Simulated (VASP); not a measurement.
A run of VASP 6.6.1 is set up as follows.

INCAR

```
ALGO = Normal
EDIFF = 1E-6
ENCUT = 520
GGA = PE
GGA_COMPAT = F
ISIF = 2
ISMEAR = -1
ISPIN = 2
LASPH = T
LCHARG = T
LELF = T
LMAXMIX = 4
LORBIT = 11
LREAL = F
LVHAR = T
LWAVE = F
MAGMOM = 0.88 0.88 0.88 0.88
NBANDS = 32
NELM = 200
NELMDL = -8
PREC = Accurate
SIGMA = 0.1
```

File KPOINTS:

```
k-points
0
Gamma
  8 8 1
```

File POSCAR:

```
Ni
1.0
    2.4890160000      0.0000000000      0.0000000000
   -1.2445080000      2.1555510000      0.0000000000
    0.0000000000      0.0000000000     19.0968190000
Ni
4
Direct
    0.0000000000      0.0000000000      0.3414020000
    0.3333330000      0.6666670000      0.4479500000
    0.6666670000      0.3333330000      0.5532630000
    0.0000000000      0.0000000000      0.6590170000
```

Potentials or basis: VASP PAW PBE potentials, release 64 (Ni).

Launch:

```console
$ cat potpaw_PBE.64/Ni/POTCAR > POTCAR
$ mpirun -np 1 vasp_std > vasp.out
```

Q: Predict the largest force.

A: 0.235 eV/Å.

Q: Predict the net moment.

A: 2.88 μB per cell.

Q: Estimate the site moments.

A: Ni +0.75, +0.72, +0.74 (each value once) μB.

Forces on the atoms (eV/Å):
```
Ni   0.000  0.000  0.145
Ni   0.000  0.000 -0.235
Ni   0.000  0.000  0.157
Ni   0.000  0.000 -0.066
```

Caveat: the k points lie up to 0.36 Å⁻¹ apart; there is no dipole correction, which matters where the two faces differ.

Run time: the PBE single point behind this (4 atoms in its input) needed 5.5 min of wall time on one MPI rank of Intel Xeon 8259CL. The host was shared with other jobs, which can slow a run.
